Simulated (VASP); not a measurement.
Here is a VASP 6.6.1 calculation.

File POSCAR:

```
BaTiO3
1.0
    3.9152411434      0.0000000000      0.0000000000
    0.0000000000      2.7856271930      2.8480072467
    0.0000000000     -2.7856271930      2.8480072467
Ba Ti O
1 1 3
Direct
    0.0000000000      0.0044061013      0.0044061013
    0.5000000000      0.5135753574      0.5135753574
    0.0000000000      0.4947134011      0.4947134011
    0.5000000000      0.4954342955      0.9880908446
    0.5000000000      0.9880908446      0.4954342955
```

Contents of INCAR.step1:

```
  ALGO = Normal
  EDIFF = 1E-4
  ENCUT = 520
  GGA = PE
  ISMEAR = 0
  LASPH = True
  LCHARG = False
  LDAU = True
  LDAUJ = 0 0 0
  LDAUL = -1 2 -1
  LDAUTYPE = 2
  LDAUU = 0 4 0
  LMAXMIX = 4
  LREAL = False
  LWAVE = True
  NBANDS = 28
  NELM = 150
  PREC = Accurate
  SIGMA = 0.05
```

The input INCAR.step2:

```
  ALGO = Normal
  EDIFF = 1E-6
  ENCUT = 520
  ISIF = 2
  ISMEAR = 0
  ISTART = 1
  LASPH = True
  LCHARG = False
  LDAU = True
  LDAUJ = 0 0 0
  LDAUL = -1 2 -1
  LDAUPRINT = 1
  LDAUTYPE = 2
  LDAUU = 0 4 0
  LMAXMIX = 4
  LMIXTAU = True
  LREAL = False
  LWAVE = False
  METAGGA = R2SCAN
  NBANDS = 28
  NELM = 150
  PREC = Accurate
  SIGMA = 0.05
```

Contents of KPOINTS:

```
k-points
0
Gamma
  6 6 6
```

Potentials or basis: VASP PAW PBE potentials, release 64 (Ba_sv, Ti_sv, O).

Run with:

```console
$ cat potpaw_PBE.64/Ba_sv/POTCAR potpaw_PBE.64/Ti_sv/POTCAR potpaw_PBE.64/O/POTCAR > POTCAR
$ cp INCAR.step1 INCAR
$ mpirun -np 1 vasp_std > vasp.out
$ cp INCAR.step2 INCAR
$ mpirun -np 1 vasp_std > vasp.out
```

(1) Estimate the band gap on the k mesh.

(2) What does it give for the largest force?

(3) Estimate the pressure.

Results:

(1) 2.89 eV (least direct gap 3.13 eV).

(2) 0.747 eV/Å.

(3) 12.3 GPa.

Caveat: the cell differs from its parent crystal (strain -0.0200 x Voigt [1, 1, 0, 0, 0, 0]); the stress differs along the axes, from 9 to 15 GPa; the PAW data sets were made with another functional, which shifts forces and pressure a little; spin-orbit coupling is left out, which moves the levels of the heavy elements.

Cost: the r2SCAN+U single point behind this (5 atoms in its input) took 2.5 min of wall time on one MPI rank of Intel Xeon 6975P-C (Granite Rapids). The host was shared with other jobs.
